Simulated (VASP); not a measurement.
Runs of VASP 6.6.1 on CsI. The structure is that of space group Fm-3m (No. 225), or close to it. The cells are those of the table. 

| cell | gap on the mesh (eV) | pressure (GPa) |
| --- | --- | --- |
| a = 5.253 Å, angles 60.0, 60.0, 90.0°, 2 atoms | (a) | 2.0 |
| a = 4.952 Å, angles 60.0, 60.0, 90.0°, 2 atoms | 4.21 | 7.1 |
| a = 5.102 Å, angles 60.0, 60.0, 90.0°, 2 atoms | (c) | 4.1 |
| a = 4.845 Å, angles 60.0, 60.0, 90.0°, 2 atoms | 3.95 | (b) |

Alike in all rows: task single point; level r2SCAN; potentials or basis VASP PAW PBE potentials, release 64 (Cs_sv, I); no spin polarisation; k mesh 6 × 6 × 6; cutoff (eV) 550; smearing gaussian 0.01 eV.

Task: Estimate the missing entries.

Result: (a) 4.63; (b) 10.1; (c) 4.44.

Caveats: the PAW data sets were made with another functional, which shifts forces and pressure a little; spin-orbit coupling is left out, which moves the levels of the heavy elements; the cell stands under pressure (at least some runs).

A k mesh can miss the band edges, and the runs leave out spin-orbit coupling on Cs, I.

Timing: 4 timed runs behind this (r2SCAN single point; inputs of 2 atoms) needed 3.1 to 3.7 min of wall time each, on one MPI rank of Intel Xeon 8259CL. Launch command: `mpirun -np 1 vasp_std > vasp.out`. The hosts were shared, so the times are rough.
